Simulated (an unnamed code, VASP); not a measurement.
# One calculation of C, two programs

INCAR

```
ALGO = Normal ; EDIFF = 1E-6
ENCUT = 520 ; GGA = CA
ISIF = 2 ; ISMEAR = 0
LASPH = T ; LCHARG = F
LREAL = F ; LWAVE = F
NBANDS = 11 ; NELM = 60
PREC = Accurate ; SIGMA = 0.05
```

The input KPOINTS:

```
k-points
0
Gamma
  12 12 12
```

POSCAR

```
C
1.0
    0.0000000000      1.7368276510      1.9127682920
    1.7368276510      0.0000000000      1.9127682920
    1.7368276510      1.7368276510      0.0000000000
C
2
Direct
    0.5000000000      0.5000000000      0.5000000000
    0.7500000000      0.7500000000      0.7500000000
```

Input for the unnamed code:

```yaml
crystal:
  lattice:
    - [0.0, 1.736827651, 1.912768292]
    - [1.736827651, 0.0, 1.912768292]
    - [1.736827651, 1.736827651, 0.0]
  atoms:
    - { symbol: C, position: [0.5, 0.5, 0.5] }
    - { symbol: C, position: [0.75, 0.75, 0.75] }
basis:
  ecutwfc: 520.0
kpoints:
  mp_grid: { grid: [12, 12, 12] }
hamiltonian:
  xc: lda
  pseudopotentials: { kind: paw, paw: { folder: soft_1 } }
scf:
  occupations: { method: gaussian, width: 0.05 }
output:
  forces: true
  stress: true
  eigenvalues: true
```

Alike in both runs: task single point; functional LDA; k mesh 12 × 12 × 12; occupations gaussian, width 0.05 eV; no spin polarisation.

|  | VASP | unnamed code |
| --- | --- | --- |
| version | VASP 6.6.1 | unnamed code |
| potentials or method | VASP PAW LDA potentials, release 64 (C), cutoff 520 eV | scalar-relativistic, plane waves, PAW |
| valence electrons in the cell | 8 | 8 |

```tsv
	VASP	unnamed code	unnamed code less VASP
gap on the k mesh at the Fermi level (eV)	2.89	2.90	+0.008
least direct gap on the mesh (eV)	4.66	4.66	-0.001
pressure (GPa)	-18.4	-19.8	-1.43
traceless stress, the component that is largest in VASP (GPa)	-63.91	-63.98	-0.073
```

LDA's correlation is that of Perdew and Zunger in VASP and of Perdew and Wang (1992) in the unnamed code.

How long it took:

|  | unnamed code | VASP |
| --- | --- | --- |
| wall time | 1.2 s | not given |
| run on | 1 thread | 1 core |
| processor | Arm Neoverse V2 | Intel Xeon 8259CL |
| launch command | `dft run input.yaml --threads 1 --pin off --max-ram 2048MiB --backend cpu --events-out ev --progress --plain --runs-dir out` | `mpirun -np 1 vasp_std > vasp.out` |

Each run was timed once on a shared host, so it is rough. A time includes anything else that the run computed. The unnamed code was a development build. These times show the scale of the cost.
